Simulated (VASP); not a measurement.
# Ni (Fm-3m) in VASP: single point with PBE

Aim: the single point of Ni with PBE.

Program: VASP 6.6.1. These are calculated values, not measurements. Logs are shortened: lines on timing, memory, paths and dates and some standing lists are left out, and cuts for length are marked.

### Step 1. The cell of the first run

The structure is cubic, space group Fm-3m (No. 225). Conventional cell: a = 3.519 Å, b = 3.519 Å, c = 3.519 Å, α = 90.00°, β = 90.00°, γ = 90.00°. Within 3.3 Å of Ni (site symmetry m-3m) lie 12 Ni at 2.49 Å.

### Step 2. Single point, PBE, collinear spin, ferromagnetic start

INCAR

```
PREC = Accurate ; ENCUT = 520
EDIFF = 1E-6 ; ISMEAR = -1
SIGMA = 0.05 ; LREAL = F
LASPH = T ; NELM = 150
ALGO = Normal ; ISIF = 2
LWAVE = F ; LCHARG = F
ISPIN = 2 ; MAGMOM = 1 1 1
LORBIT = 11 ; LMAXMIX = 4
GGA = PE ; NBANDS = 26
```

KPOINTS

```
Automatic mesh
0
Gamma
  19 19 7
```

POSCAR

```
Ni
1.0
    0.0000000000      1.7593078052     -1.7593078052
   -1.7593078052      0.0000000000      1.7593078052
    3.5186156104      3.5186156104      3.5186156104
Ni
3
Direct
    0.0000000000      0.0000000000      0.0000000000
    0.3333333330      0.6666666670      0.3333333330
    0.6666666670      0.3333333330      0.6666666670
```

Potentials or basis: VASP PAW PBE potentials, release 64 (Ni).

The run is started by

```console
$ cat potpaw_PBE.64/Ni/POTCAR > POTCAR
$ mpirun -np 1 vasp_std > vasp.out
```

OUTCAR:

```text
PREC = Accurate
   ENCUT = 520
   EDIFF = 1E-6
   ISMEAR = -1
   LREAL = F
   LASPH = T
   NELM = 150
   ISIF = 2
   ISPIN = 2
   LORBIT = 11
   GGA = PE

 ion  position               nearest neighbor table
   1  0.000  0.000  0.000-   2 2.49   3 2.49   3 2.49   2 2.49   3 2.49   2 2.49
   2  0.333  0.667  0.333-   1 2.49   1 2.49   1 2.49   3 2.49   3 2.49   3 2.49
   3  0.667  0.333  0.667-   1 2.49   1 2.49   1 2.49   2 2.49   2 2.49   2 2.49

  LATTYP: Found a hexagonal cell.
 ALAT       =     2.4880369585
 C/A-ratio  =     2.4494897428

  Lattice vectors:

 A1 = (   0.0000000000,   1.7593078052,  -1.7593078052)
 A2 = (  -1.7593078052,   0.0000000000,   1.7593078052)
 A3 = (   3.5186156104,   3.5186156104,   3.5186156104)

Analysis of symmetry for initial positions (statically):
=====================================================================
 Subroutine PRICEL returns following result:

  LATTYP: Found a face centered cubic cell.
 ALAT       =     3.5186156069

  Lattice vectors:

 A1 = (   1.7593078034,   1.7593078034,   0.0000000000)
 A2 = (  -0.0000000018,   1.7593078034,   1.7593078052)
 A3 = (   1.7593078087,   0.0000000035,   1.7593078052)

   3 primitive cells build up your supercell.

 Routine SETGRP: Setting up the symmetry group for a
 hexagonal supercell.

 Subroutine GETGRP returns: Found 12 space group operations
 (whereof 12 operations were pure point group operations)
 out of a pool of 24 trial point group operations.

The static configuration has the point symmetry D_3d.

Analysis of symmetry for dynamics (positions and initial velocities):
=====================================================================
 Subroutine PRICEL returns following result:

  LATTYP: Found a face centered cubic cell.
 ALAT       =     3.5186156069

  Lattice vectors:

 A1 = (   1.7593078034,   1.7593078034,   0.0000000000)
 A2 = (  -0.0000000018,   1.7593078034,   1.7593078052)
 A3 = (   1.7593078087,   0.0000000035,   1.7593078052)

   3 primitive cells build up your supercell.

 Routine SETGRP: Setting up the symmetry group for a
 hexagonal supercell.

 Subroutine GETGRP returns: Found 12 space group operations
 (whereof 12 operations were pure point group operations)
 out of a pool of 24 trial point group operations.

The dynamic configuration has the point symmetry D_3d.

Analysis of structural, dynamic, and magnetic symmetry:
=====================================================================
 Subroutine PRICEL returns following result:

  LATTYP: Found a face centered cubic cell.
 ALAT       =     3.5186156069

  Lattice vectors:

 A1 = (   1.7593078034,   1.7593078034,   0.0000000000)
 A2 = (  -0.0000000018,   1.7593078034,   1.7593078052)
 A3 = (   1.7593078087,   0.0000000035,   1.7593078052)

   3 primitive cells build up your supercell.

 Routine SETGRP: Setting up the symmetry group for a
 hexagonal supercell.

 Subroutine GETGRP returns: Found 12 space group operations
 (whereof 12 operations were pure point group operations)
 out of a pool of 24 trial point group operations.

The overall configuration has the point symmetry D_3d.

 Subroutine INISYM returns: Found 12 space group operations
 (whereof 12 operations are pure point group operations),
 and found     3 'primitive' translations

----------------------------------------------------------------------------------------

                                     Primitive cell

  volume of cell :      10.8907

  direct lattice vectors                    reciprocal lattice vectors
     1.759307803  1.759307803  0.000000000     0.284202683  0.284202685 -0.284202684
    -0.000000002  1.759307803  1.759307805    -0.284202684  0.284202684  0.284202684
     1.759307809  0.000000004  1.759307805     0.284202684 -0.284202684  0.284202684

  length of vectors
     2.488036956  2.488036957  2.488036961     0.492253489  0.492253488  0.492253488

  position of ions in fractional coordinates (direct lattice)
     0.000000000  0.000000000  0.000000000

  ion indices of the primitive-cell ions
   primitive index   ion index
                 1           1

----------------------------------------------------------------------------------------

 KPOINTS: Automatic mesh

Automatic generation of k-mesh.
 Grid dimensions read from file:
 generate k-points for:   19   19    7

 Generating k-lattice:

  Cartesian coordinates                     Fractional coordinates (reciprocal lattice)
    -0.009972024  0.019944048 -0.009972024     0.052631579  0.000000000  0.000000000
    -0.019944048  0.009972024  0.009972024     0.000000000  0.052631579  0.000000000
     0.013533461  0.013533461  0.013533461     0.000000000  0.000000000  0.142857143

  Length of vectors
     0.024426370  0.024426370  0.023440642

  Shift w.r.t. Gamma in fractional coordinates (k-lattice)
     0.000000000  0.000000000  0.000000000

 Subroutine IBZKPT returns following result:
 ===========================================

 Found    250 irreducible k-points:

 Following reciprocal coordinates:
            Coordinates               Weight
  0.000000  0.000000  0.000000      1.000000
  0.052632  0.000000  0.000000      6.000000
  0.105263  0.000000  0.000000      6.000000
  0.157895  0.000000  0.000000      6.000000
  0.210526  0.000000  0.000000      6.000000
  0.263158  0.000000  0.000000      6.000000
[... 16 lines left out ...]
  0.263158  0.105263 -0.000000     12.000000
  0.315789  0.105263 -0.000000     12.000000
 [... further k-points ...]
   k-points           NKPTS =    250   k-points in BZ     NKDIM =    250   number of bands    NBANDS=     26
   number of dos      NEDOS =    301   number of ions     NIONS =      3
   total plane-waves  NPLWV =  19200
   dimension x,y,z NGX =    20 NGY =   20 NGZ =   48
   dimension x,y,z NGXF=    40 NGYF=   40 NGZF=   96
   ions per type =               3
   NGX,Y,Z   is equivalent  to a cutoff of  13.36, 13.36, 13.09 a.u.
   NGXF,Y,Z  is equivalent  to a cutoff of  26.73, 26.73, 26.19 a.u.
 SYSTEM =  unknown system
   PREC   = accura    normal or accurate (medium, high low for compatibility)
   ISTART =      0    job   : 0-new  1-cont  2-samecut
   ICHARG =      2    charge: 1-file 2-atom 10-const
   ISPIN  =      2    spin polarized calculation?
   LNONCOLLINEAR =      F non collinear calculations
   LSORBIT =      F    spin-orbit coupling
   LASPH  =      T    aspherical Exc in radial PAW
   ENCUT  =  520.0 eV  38.22 Ry    6.18 a.u.   4.63  4.63 11.33*2*pi/ulx,y,z
   NELM   =    150;   NELMIN=  2; NELMDL= -5     # of ELM steps
   EDIFF  = 0.1E-05   stopping-criterion for ELM
   LREAL  =      F    real-space projection
   EDIFFG = 0.1E-04   stopping-criterion for IOM
   NSW    =      0    number of steps for IOM
   IBRION =     -1    ionic relax: 0-MD 1-quasi-New 2-CG
   NFREE  =      0    steps in history (QN), initial steepest desc. (CG)
   ISIF   =      2    stress and relaxation
   ISYM   =      2    0-nonsym 1-usesym 2-fastsym
   POTIM  = 0.5000    time-step for ionic-motion
   TEBEG  =    0.0;   TEEND  =   0.0 temperature during run
   PSTRESS=    0.0 pullay stress
   NELECT =      30.0000    total number of electrons
   NUPDOWN=      -1.0000    fix difference up-down
   EMIN   =  10.00;   EMAX   =-10.00  energy-range for DOS
   EFERMI =   0.00;   METHOD = LEGACY
   ISMEAR =    -1;   SIGMA  =   0.05  broadening in eV -4-tet -1-fermi 0-gaus
   EFERMI_NEDOS =   21; number of points for ismear=-14 and -15
   IALGO  =     38    algorithm
   IMIX   =      4    mixing-type and parameters
     AMIX     =   0.40;   BMIX     =  1.00
     AMIX_MAG =   1.60;   BMIX_MAG =  1.00
  volume/ion in A,a.u.               =      10.89        73.49
  Fermi-wavevector in a.u.,A,eV,Ry     =   1.591194  3.006920 34.448548  2.531897
  Thomas-Fermi vector in A             =   2.689772
   LORBIT       =     11    0 simple, 1 ext, 2 COOP (PROOUT), +10 PAW based schemes
   GGA     = PE    functional components
   LHFCALC =     F    Hartree Fock is set to
   AEXX    =    0.0000 exact exchange contribution
   IVDW    =     0    specifies the selected vdW correction
   LEPSILON=     F    determine dielectric tensor
   LRPA    =     F    only Hartree local field effects (RPA)
 spin polarized calculation
  energy-cutoff  :      520.00
  volume of cell :       32.67
 maximum number of plane-waves:       895
 NGX is ok and might be reduce to    20

 number of electron      30.0000009 magnetization       1.8833566

 Free energy of the ion-electron system (eV)
  ---------------------------------------------------
  ext. energy  EPLUGINS =         0.00000000
  ---------------------------------------------------
  free energy    TOTEN  =       -16.43099520 eV

  energy without entropy =      -16.38709223  energy(sigma->0) =      -16.40904372

 E-fermi :   9.3646     XC(G=0): -13.2497

 val. band max:        9.3633253602   @ k =   0.1053   0.0526   0.1429
 cond. band min:       9.3650747501   @ k =   0.3684   0.0000   0.4286
 fundamental gap:      0.0017493899
 Fermi energy:         9.3646162982

 spin component 1

 k-point     1 :       0.0000    0.0000    0.0000
  band No.  band energies     occupation
      1       0.3589      1.00000
      2       3.7864      1.00000
      3       3.7864      1.00000
      4       6.9297      1.00000
      5       6.9297      1.00000
      6       6.9301      1.00000
[... 18 lines left out ...]
     25      34.3155      0.00000
     26      34.3155      0.00000

 k-point     2 :       0.0526    0.0000    0.0000
  band No.  band energies     occupation
      1       0.4554      1.00000
      2       3.8619      1.00000
      3       3.8633      1.00000
      4       6.8388      1.00000
      5       6.8521      1.00000
      6       6.9021      1.00000
[... 18 lines left out ...]
     25      33.7041      0.00000
[... 608 lines left out ...]
     25      27.3920      0.00000
     26      27.5857      0.00000

 k-point    24 :       0.3158    0.1053   -0.0000
  band No.  band energies     occupation
      1       4.3229      1.00000
      2       4.9923      1.00000
      3       5.4443      1.00000
      4       5.4574      1.00000
      5       6.2564      1.00000
      6       6.3988      1.00000
[... 18 lines left out ...]
     25      26.8484      0.00000
     26      27.0529      0.00000

 [... further k-points ...]

 spin component 2

 k-point     1 :       0.0000    0.0000    0.0000
  band No.  band energies     occupation
      1       0.3241      1.00000
      2       3.9055      1.00000
      3       3.9055      1.00000
      4       7.4099      1.00000
      5       7.4099      1.00000
      6       7.6845      1.00000
[... 18 lines left out ...]
     25      34.4113      0.00000
     26      34.4113      0.00000

 k-point     2 :       0.0526    0.0000    0.0000
  band No.  band energies     occupation
      1       0.4206      1.00000
      2       3.9823      1.00000
      3       3.9836      1.00000
      4       7.3243      1.00000
      5       7.3392      1.00000
      6       7.6537      1.00000
[... 18 lines left out ...]
     25      33.6871      0.00000
[... 608 lines left out ...]
     25      27.4669      0.00000
     26      27.6609      0.00000

 k-point    24 :       0.3158    0.1053   -0.0000
  band No.  band energies     occupation
      1       4.4399      1.00000
      2       5.3115      1.00000
      3       5.9059      1.00000
      4       6.0666      1.00000
      5       6.6801      1.00000
      6       6.9749      1.00000
[... 18 lines left out ...]
     25      26.9246      0.00000
     26      27.1334      0.00000

 [... further k-points ...]

------------------------ aborting loop because EDIFF is reached ----------------------------------------

  FORCE on cell =-STRESS in cart. coord.  units (eV):
  Direction    XX          YY          ZZ          XY          YZ          ZX
  --------------------------------------------------------------------------------------
  -------------------------------------------------------------------------------------
  Total       -0.0061598     -0.0061598     -0.0061598     -0.0024181     -0.0024181     -0.0024181
  in kB       -0.3020639     -0.3020639     -0.3020639     -0.1185777     -0.1185777     -0.1185777
  external PRESSURE =      -0.3020639 kB  Pullay stress =       0.0000000 kB

 VOLUME and BASIS-vectors are now :
 -----------------------------------------------------------------------------
  energy-cutoff  :      520.00
  volume of cell :       32.67
      direct lattice vectors                 reciprocal lattice vectors
     0.000000000  1.759307805 -1.759307805    -0.189468456  0.378936912 -0.189468456
    -1.759307805  0.000000000  1.759307805    -0.378936912  0.189468456  0.189468456
     3.518615610  3.518615610  3.518615610     0.094734228  0.094734228  0.094734228

 POSITION                                       TOTAL-FORCE (eV/Angst)
 -----------------------------------------------------------------------------------
      0.00000      0.00000      0.00000         0.000000     -0.000000     -0.000000
     -0.00000      1.75931      1.75931         0.000000      0.000000      0.000000
      1.75931      3.51862      1.75931        -0.000000      0.000000      0.000000
 -----------------------------------------------------------------------------------
    total drift:                                0.000000     -0.000000      0.000000

  FREE ENERGIE OF THE ION-ELECTRON SYSTEM (eV)
  ---------------------------------------------------
  free  energy   TOTEN  =       -16.4309952039 eV

  energy  without entropy=      -16.3870922295  energy(sigma->0) =      -16.40904372

 total charge

# of ion       s       p       d       tot
------------------------------------------
    1        0.497   0.497   8.314   9.308
    2        0.497   0.497   8.314   9.308
    3        0.497   0.497   8.314   9.308
--------------------------------------------------
tot          1.492   1.491  24.942  27.924

 magnetization (x)

# of ion       s       p       d       tot
------------------------------------------
    1       -0.006  -0.025   0.671   0.640
    2       -0.006  -0.025   0.671   0.640
    3       -0.006  -0.025   0.671   0.640
--------------------------------------------------
tot         -0.019  -0.075   2.014   1.920
```

Run time: 10 min. Hardware: 1 thread of Intel Xeon (Emerald Rapids), shared host; peak memory 0.38 GiB.

What came out:

```
Free energy                                           : -16.4310 eV
Pressure                                              : 0.0 GPa
Net moment                                            : 1.88 μB per cell
Site moments                                          : Ni +0.64 μB
Valence electrons inside the program's atomic spheres : Ni 9.31
```

Levels at points of the mesh, in eV from the Fermi level:
Spin up:
| k point | band 13 | band 14 | band 15 | band 16 | band 17 | band 18 | band 19 | band 20 |
| --- | --- | --- | --- | --- | --- | --- | --- | --- |
| (0.00, 0.00, 0.00) | -1.26 | -1.26 | -0.94 | -0.94 | -0.94 | -0.94 | 10.49 | 10.49 |
Spin down:
| k point | band 10 | band 11 | band 12 | band 13 | band 14 | band 15 | band 16 | band 17 | band 18 | band 19 |
| --- | --- | --- | --- | --- | --- | --- | --- | --- | --- | --- |
| (0.00, 0.00, 0.00) | -1.63 | -1.63 | -1.63 | -0.67 | -0.67 | -0.23 | -0.23 | -0.23 | -0.23 | 10.70 |
